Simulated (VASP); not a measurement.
# Cu (Fm-3m) in VASP: single point with r2SCAN

Aim: the single point of Cu with r2SCAN.

Program: VASP 6.6.1. These are calculated values, not measurements. Logs are shortened: lines on timing, memory, paths and dates and some standing lists are left out, and cuts for length are marked.

## 1. The cell of the first run

Symmetry: Fm-3m, No. 225, cubic system. The conventional cell has a = 3.579 Å, b = 3.579 Å, c = 3.579 Å, α = 90.00°, β = 90.00°, γ = 90.00°. Within 3.3 Å of Cu (site symmetry m-3m) lie 12 Cu at 2.53 Å.

## 2. Single point, r2SCAN

Contents of POSCAR:

```
Cu
1.0
    0.0000000000      1.7895902800      1.7895902800
    1.7895902800      0.0000000000      1.7895902800
    1.7895902800      1.7895902800      0.0000000000
Cu
1
Direct
    0.0000000000      0.0000000000      0.0000000000
```

Contents of INCAR.step1:

```
SYSTEM = Cu
ALGO = Normal
EDIFF = 1E-4
ENCUT = 520
GGA = PE
ISMEAR = 1
LASPH = .True.
LCHARG = .False.
LREAL = .False.
LWAVE = .True.
NBANDS = 12
NELM = 60
PREC = Accurate
SIGMA = 0.1
```

Contents of INCAR.step2:

```
SYSTEM = Cu
ALGO = Normal
EDIFF = 1E-6
ENCUT = 520
ISIF = 2
ISMEAR = 1
ISTART = 1
LASPH = .True.
LCHARG = .True.
LELF = .True.
LMIXTAU = .True.
LREAL = .False.
LVHAR = .True.
LWAVE = .False.
METAGGA = R2SCAN
NBANDS = 12
NELM = 60
PREC = Accurate
SIGMA = 0.1
```

Contents of KPOINTS:

```
k-points
0
Gamma
  39 39 39
  0 0 0
```

Potentials or basis: VASP PAW PBE potentials, release 64 (Cu).

Launch:

```sh
cat potpaw_PBE.64/Cu/POTCAR > POTCAR
cp INCAR.step1 INCAR
mpirun -np 1 vasp_std > vasp.out
cp INCAR.step2 INCAR
mpirun -np 1 vasp_std > vasp.out
```

OUTCAR:

```text
SYSTEM = Cu
   EDIFF = 1E-6
   ENCUT = 520
   ISIF = 2
   ISMEAR = 1
   ISTART = 1
   LASPH = .True.
   LREAL = .False.
   METAGGA = R2SCAN
   NELM = 60
   PREC = Accurate

 ion  position               nearest neighbor table
   1  0.000  0.000  0.000-

  LATTYP: Found a face centered cubic cell.
 ALAT       =     3.5791805600

  Lattice vectors:

 A1 = (   0.0000000000,   1.7895902800,   1.7895902800)
 A2 = (   1.7895902800,   0.0000000000,   1.7895902800)
 A3 = (   1.7895902800,   1.7895902800,   0.0000000000)

Analysis of symmetry for initial positions (statically):
=====================================================================
 Subroutine PRICEL returns:
 Original cell was already a primitive cell.

 Routine SETGRP: Setting up the symmetry group for a
 face centered cubic supercell.

 Subroutine GETGRP returns: Found 48 space group operations
 (whereof 48 operations were pure point group operations)
 out of a pool of 48 trial point group operations.

The static configuration has the point symmetry O_h .

Analysis of symmetry for dynamics (positions and initial velocities):
=====================================================================
 Subroutine PRICEL returns:
 Original cell was already a primitive cell.

 Routine SETGRP: Setting up the symmetry group for a
 face centered cubic supercell.

 Subroutine GETGRP returns: Found 48 space group operations
 (whereof 48 operations were pure point group operations)
 out of a pool of 48 trial point group operations.

The dynamic configuration has the point symmetry O_h .

 Subroutine INISYM returns: Found 48 space group operations
 (whereof 48 operations are pure point group operations),
 and found     1 'primitive' translations

----------------------------------------------------------------------------------------

                                     Primitive cell

  volume of cell :      11.4628

  direct lattice vectors                    reciprocal lattice vectors
     0.000000000  1.789590280  1.789590280    -0.279393560  0.279393560  0.279393560
     1.789590280  0.000000000  1.789590280     0.279393560 -0.279393560  0.279393560
     1.789590280  1.789590280  0.000000000     0.279393560  0.279393560 -0.279393560

  length of vectors
     2.530862845  2.530862845  2.530862845     0.483923842  0.483923842  0.483923842

  position of ions in fractional coordinates (direct lattice)
     0.000000000  0.000000000  0.000000000

  ion indices of the primitive-cell ions
   primitive index   ion index
                 1           1

----------------------------------------------------------------------------------------

 KPOINTS: k-points

Automatic generation of k-mesh.
 Grid dimensions read from file:
 generate k-points for:   39   39   39

 Generating k-lattice:

  Cartesian coordinates                     Fractional coordinates (reciprocal lattice)
    -0.007163937  0.007163937  0.007163937     0.025641026  0.000000000  0.000000000
     0.007163937 -0.007163937  0.007163937     0.000000000  0.025641026  0.000000000
     0.007163937  0.007163937 -0.007163937     0.000000000  0.000000000  0.025641026

  Length of vectors
     0.012408304  0.012408304  0.012408304

  Shift w.r.t. Gamma in fractional coordinates (k-lattice)
     0.000000000  0.000000000  0.000000000

 Subroutine IBZKPT returns following result:
 ===========================================

 Found   1540 irreducible k-points:

 Following reciprocal coordinates:
            Coordinates               Weight
  0.000000  0.000000  0.000000      1.000000
  0.025641  0.000000  0.000000      8.000000
  0.051282  0.000000  0.000000      8.000000
  0.076923  0.000000  0.000000      8.000000
  0.102564  0.000000  0.000000      8.000000
  0.128205  0.000000  0.000000      8.000000
[... 16 lines left out ...]
  0.076923  0.025641  0.000000     24.000000
  0.102564  0.025641  0.000000     24.000000
 [... further k-points ...]
   k-points           NKPTS =   1540   k-points in BZ     NKDIM =   1540   number of bands    NBANDS=     12
   number of dos      NEDOS =    301   number of ions     NIONS =      1
   total plane-waves  NPLWV =   8000
   dimension x,y,z NGX =    20 NGY =   20 NGZ =   20
   dimension x,y,z NGXF=    40 NGYF=   40 NGZF=   40
   ions per type =               1
   NGX,Y,Z   is equivalent  to a cutoff of  13.14, 13.14, 13.14 a.u.
   NGXF,Y,Z  is equivalent  to a cutoff of  26.27, 26.27, 26.27 a.u.
 SYSTEM =  Cu
   PREC   = accura    normal or accurate (medium, high low for compatibility)
   ISTART =      1    job   : 0-new  1-cont  2-samecut
   ICHARG =      0    charge: 1-file 2-atom 10-const
   ISPIN  =      1    spin polarized calculation?
   LNONCOLLINEAR =      F non collinear calculations
   LSORBIT =      F    spin-orbit coupling
   LASPH  =      T    aspherical Exc in radial PAW
   ENCUT  =  520.0 eV  38.22 Ry    6.18 a.u.   4.71  4.71  4.71*2*pi/ulx,y,z
   NELM   =     60;   NELMIN=  2; NELMDL=  0     # of ELM steps
   EDIFF  = 0.1E-05   stopping-criterion for ELM
   LREAL  =      F    real-space projection
   EDIFFG = 0.1E-04   stopping-criterion for IOM
   NSW    =      0    number of steps for IOM
   IBRION =     -1    ionic relax: 0-MD 1-quasi-New 2-CG
   NFREE  =      0    steps in history (QN), initial steepest desc. (CG)
   ISIF   =      2    stress and relaxation
   ISYM   =      2    0-nonsym 1-usesym 2-fastsym
   POTIM  = 0.5000    time-step for ionic-motion
   TEBEG  =    0.0;   TEEND  =   0.0 temperature during run
   PSTRESS=    0.0 pullay stress
   NELECT =      11.0000    total number of electrons
   NUPDOWN=      -1.0000    fix difference up-down
   EMIN   =  10.00;   EMAX   =-10.00  energy-range for DOS
   EFERMI =   0.00;   METHOD = LEGACY
   ISMEAR =     1;   SIGMA  =   0.10  broadening in eV -4-tet -1-fermi 0-gaus
   EFERMI_NEDOS =   21; number of points for ismear=-14 and -15
   IALGO  =     38    algorithm
   IMIX   =      4    mixing-type and parameters
     AMIX     =   0.40;   BMIX     =  1.00
     AMIX_MAG =   1.60;   BMIX_MAG =  1.00
  volume/ion in A,a.u.               =      11.46        77.35
  Fermi-wavevector in a.u.,A,eV,Ry     =   1.614763  3.051460 35.476640  2.607459
  Thomas-Fermi vector in A             =   2.709619
   LORBIT       =      0    0 simple, 1 ext, 2 COOP (PROOUT), +10 PAW based schemes
   METAGGA = R2SCAN    functional components
   LHFCALC =     F    Hartree Fock is set to
   AEXX    =    0.0000 exact exchange contribution
   IVDW    =     0    specifies the selected vdW correction
   LEPSILON=     F    determine dielectric tensor
   LRPA    =     F    only Hartree local field effects (RPA)
 non-spin polarized calculation
 Methfessel and Paxton  Order N= 1 SIGMA  =   0.10
  energy-cutoff  :      520.00
  volume of cell :       11.46
 maximum number of plane-waves:       331
   NGX =  9   NGY =  9   NGZ =  9

 number of electron      11.0000012 magnetization

 Free energy of the ion-electron system (eV)
  ---------------------------------------------------
  ext. energy  EPLUGINS =         0.00000000
  ---------------------------------------------------
  free energy    TOTEN  =       -10.82656790 eV

  energy without entropy =      -10.82662374  energy(sigma->0) =      -10.82658651

 E-fermi :   7.7753     XC(G=0): -13.9465

 val. band max:        7.7742291443   @ k =  -0.4872   0.1026   0.0000
 cond. band min:       7.7841782630   @ k =  -0.2821   0.2308   0.1026
 fundamental gap:      0.0099491187
 Fermi energy:         7.7753332623

 k-point     1 :       0.0000    0.0000    0.0000
  band No.  band energies     occupation
      1      -2.1360      2.00000
      2       4.5397      2.00000
      3       4.5398      2.00000
      4       4.5398      2.00000
      5       5.3948      2.00000
      6       5.3948      2.00000
      7      31.4011      0.00000
      8      34.6727      0.00000
      9      34.6727      0.00000
     10      34.6730      0.00000
     11      37.0867      0.00000
     12      37.0868      0.00000

 k-point     2 :       0.0256    0.0000    0.0000
  band No.  band energies     occupation
      1      -2.1105      2.00000
      2       4.5341      2.00000
      3       4.5447      2.00000
      4       4.5448      2.00000
      5       5.3928      2.00000
      6       5.3928      2.00000
      7      31.3009      0.00000
      8      34.1213      0.00000
      9      34.5697      0.00000
     10      34.5699      0.00000
     11      37.2254      0.00000
     12      37.2255      0.00000

 k-point     3 :       0.0513    0.0000    0.0000
  band No.  band energies     occupation
      1      -2.0341      2.00000
      2       4.5173      2.00000
      3       4.5592      2.00000
      4       4.5593      2.00000
      5       5.3869      2.00000
      6       5.3870      2.00000
      7      30.9083      0.00000
      8      33.2414      0.00000
      9      34.3140      0.00000
     10      34.3142      0.00000
     11      37.5859      0.00000
     12      37.5860      0.00000

 k-point     4 :       0.0769    0.0000    0.0000
  band No.  band energies     occupation
      1      -1.9075      2.00000
      2       4.4905      2.00000
      3       4.5820      2.00000
      4       4.5821      2.00000
      5       5.3786      2.00000
      6       5.3786      2.00000
      7      30.0579      0.00000
      8      32.6600      0.00000
      9      33.9908      0.00000
     10      33.9910      0.00000
     11      38.0762      0.00000
     12      38.0762      0.00000

 k-point     5 :       0.1026    0.0000    0.0000
  band No.  band energies     occupation
      1      -1.7316      2.00000
      2       4.4553      2.00000
      3       4.6109      2.00000
      4       4.6110      2.00000
      5       5.3697      2.00000
      6       5.3697      2.00000
      7      28.8553      0.00000
      8      32.3751      0.00000
      9      33.6516      0.00000
     10      33.6518      0.00000
     11      38.6264      0.00000
     12      38.6265      0.00000
[... 228 lines left out ...]
      1      -2.1020      2.00000
      2       4.5293      2.00000
      3       4.5478      2.00000
      4       4.5478      2.00000
      5       5.3856      2.00000
      6       5.3985      2.00000
      7      31.2818      0.00000
      8      34.2259      0.00000
      9      34.2261      0.00000
     10      34.5087      0.00000
     11      37.2785      0.00000
     12      37.5472      0.00000

 k-point    22 :       0.0513    0.0256    0.0000
  band No.  band energies     occupation
      1      -2.0426      2.00000
      2       4.5147      2.00000
      3       4.5595      2.00000
      4       4.5606      2.00000
      5       5.3745      2.00000
      6       5.4003      2.00000
      7      31.0320      0.00000
      8      33.4174      0.00000
      9      33.8239      0.00000
     10      34.5573      0.00000
     11      37.3306      0.00000
     12      37.9973      0.00000

 k-point    23 :       0.0769    0.0256    0.0000
  band No.  band energies     occupation
      1      -1.9328      2.00000
      2       4.4909      2.00000
      3       4.5791      2.00000
      4       4.5819      2.00000
      5       5.3604      2.00000
      6       5.3990      2.00000
      7      30.3778      0.00000
      8      32.6596      0.00000
      9      33.4120      0.00000
     10      34.5747      0.00000
     11      37.4620      0.00000
     12      38.5205      0.00000

 k-point    24 :       0.1026    0.0256    0.0000
  band No.  band energies     occupation
      1      -1.7733      2.00000
      2       4.4583      2.00000
      3       4.6057      2.00000
      4       4.6096      2.00000
      5       5.3451      2.00000
      6       5.3965      2.00000
      7      29.2875      0.00000
      8      32.2427      0.00000
      9      33.0132      0.00000
     10      34.4990      0.00000
     11      37.6870      0.00000
     12      39.0788      0.00000

 [... further k-points ...]

------------------------ aborting loop because EDIFF is reached ----------------------------------------

  FORCE on cell =-STRESS in cart. coord.  units (eV):
  Direction    XX          YY          ZZ          XY          YZ          ZX
  --------------------------------------------------------------------------------------
  -------------------------------------------------------------------------------------
  Total        0.0102359      0.0102359      0.0102359     -0.0000000      0.0000000     -0.0000000
  in kB        1.4306846      1.4306846      1.4306846     -0.0000000      0.0000000     -0.0000000
  external PRESSURE =       1.4306846 kB  Pullay stress =       0.0000000 kB

 VOLUME and BASIS-vectors are now :
 -----------------------------------------------------------------------------
  energy-cutoff  :      520.00
  volume of cell :       11.46
      direct lattice vectors                 reciprocal lattice vectors
     0.000000000  1.789590280  1.789590280    -0.279393560  0.279393560  0.279393560
     1.789590280  0.000000000  1.789590280     0.279393560 -0.279393560  0.279393560
     1.789590280  1.789590280  0.000000000     0.279393560  0.279393560 -0.279393560

 POSITION                                       TOTAL-FORCE (eV/Angst)
 -----------------------------------------------------------------------------------
      0.00000      0.00000      0.00000         0.000000      0.000000      0.000000
 -----------------------------------------------------------------------------------
    total drift:                                0.000000      0.000000      0.000000

  FREE ENERGIE OF THE ION-ELECTRON SYSTEM (eV)
  ---------------------------------------------------
  free  energy   TOTEN  =       -10.8265678979 eV

  energy  without entropy=      -10.8266237362  energy(sigma->0) =      -10.82658651
```

Wall time 10 min (1 thread of Intel Xeon Platinum 8259CL at 2.50GHz (Skylake/Cascade Lake), shared host); peak memory 0.32 GiB.

Results:

```
Free energy            : -10.8266 eV
Pressure               : 0.1 GPa
Band gap on the k mesh : zero (an odd number of electrons rules out a gap without spin polarisation)
```

Levels at points of the mesh, in eV from the Fermi level:
```tsv
k point	band 2	band 3	band 4	band 5	band 6	band 7	band 8	band 9	band 10	band 11
(0.00, 0.00, 0.00)	-3.24	-3.24	-3.24	-2.38	-2.38	23.63	26.90	26.90	26.90	29.31
```

Caveat: the PAW data sets were made with another functional, which shifts forces and pressure a little.
